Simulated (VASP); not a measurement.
Here is a VASP 6.6.1 calculation.

The input INCAR:

```
SYSTEM = MoS2
PREC = Accurate
ENCUT = 400
EDIFF = 1E-6
ISMEAR = 0
SIGMA = 0.02
LREAL = .FALSE.
LASPH = .TRUE.
NELM = 120
ALGO = Normal
ISIF = 2
LWAVE = .FALSE.
LCHARG = .FALSE.
LDIPOL = .TRUE.
IDIPOL = 3
DIPOL = 0.5 0.5 0.500
GGA = PE
NBANDS = 20
GGA_COMPAT = .FALSE.
NELMDL = -8
```

Contents of KPOINTS:

```
regular mesh
0
G
  12 12 1
  0 0 0
```

Contents of POSCAR:

```
MoS2
1.0
    3.1847944550      0.0000000000      0.0000000000
    1.5923972280      2.7581129040      0.0000000000
    0.0000000000      0.0000000000     26.2508795860
S Mo
2 1
Direct
    0.6666666667      0.6666666667      0.4404698082
    0.6666666667      0.6666666667      0.5595301918
    0.3333333333      0.3333333333      0.5000006507
```

Potentials or basis: VASP PAW PBE potentials, release 64 (S, Mo_sv).

Launch:

```bash
$ cat potpaw_PBE.64/S/POTCAR potpaw_PBE.64/Mo_sv/POTCAR > POTCAR
$ mpirun -np 1 vasp_std > vasp.out
```

Problem. Predict the largest force.

Solution. 0.009 eV/Å.

Problem. Predict the band gap on the k mesh.

Solution. 1.67 eV (least direct gap 1.68 eV).

Forces in eV/Å, atoms in the order of the input:
```
S    0.000  0.000  0.009
S    0.000  0.000 -0.009
Mo   0.000  0.000  0.000
```

Timing: the PBE single point behind this (3 atoms in its input) took 96 s of wall time on one MPI rank of Intel Xeon 8481C. The host was shared with other jobs, which can slow a run.
